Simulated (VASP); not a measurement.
Crystal: Ba2AlO.

```xyz
4
Lattice="3.4332 0.0000 0.0000 0.0000 3.4332 0.0000 0.0000 0.0000 7.5295" Properties=species:S:1:pos:R:3 pbc="T T T"
Ba    0.0000    0.0000    5.7262
Ba    0.0000    0.0000    1.8033
Al    1.7166    1.7166    0.0000
O     1.7166    1.7166    3.7648
```

```yaml
Program: VASP 6.6.1
Task: relaxation of cell and atoms
Functional: PBE
Potentials_or_basis: VASP PAW PBE potentials, release 64 (Ba_sv, Al, O)
Cutoff: 600 eV
k_mesh: 6 × 6 × 2
Occupations: gaussian, width 0.1 eV
Spin: no spin polarisation
```

At the start: pressure 14.5 GPa; volume 22.19 Å³/atom.

Problem. How do energy, volume and symmetry change on relaxing?

Solution. Over 17 steps the energy falls by 758.9 meV/atom and the volume is 26.52 Å³/atom (+19.5 %); space group P4/mmm (No. 123, to 0.05 Å).

Step by step:
```tsv
step	energy change (eV)	largest force (eV/Å)	pressure (GPa)	volume (Å³)
1	0.0000	4.3953	14.48	88.75
2	-2.1817	1.5533	-1.59	116.96
3	-2.1995	1.3337	-2.42	119.90
4	-2.4758	1.0275	-1.69	114.51
5	-2.6942	0.7211	2.17	102.60
6	-2.7195	0.2083	0.27	106.81
7	-2.7289	0.0339	0.76	105.51
8	-2.9322	0.0661	1.27	103.88
9	-2.7474	0.5880	3.50	98.77
10	-3.0088	0.2519	1.77	102.39
11	-3.0088	0.2650	1.85	102.14
12	-3.0188	0.0958	-1.17	108.76
13	-3.0341	0.0471	0.06	105.78
14	-3.0341	0.0509	0.09	105.70
15	-3.0353	0.0537	0.01	106.00
16	-3.0355	0.0547	-0.03	106.11
17	-3.0358	0.0092	-0.03	106.09
```

Final structure:
```xyz
4
Lattice="3.4915 0.0000 0.0000 0.0000 3.4915 0.0000 0.0000 0.0000 8.7032" Properties=species:S:1:pos:R:3 pbc="T T T"
Ba    0.0000    0.0000    5.9929
Ba    0.0000    0.0000    2.7103
Al    1.7457    1.7457    0.0000
O     1.7457    1.7457    4.3516
```

Caveat: the k points lie up to 0.36 Å⁻¹ apart in the final cell; the volume moved by over 15 % at a fixed basis, so the end points are rough; an odd number of electrons without spin polarisation forces a metal; a magnetic or distorted state may lie lower.

Timing: the PBE cell relaxation behind this (4 atoms in its input) needed 7.6 min on one MPI rank of Intel Xeon 6975P-C. Launch command: `mpirun -np 1 vasp_std > vasp.out`. The host was shared with other jobs.
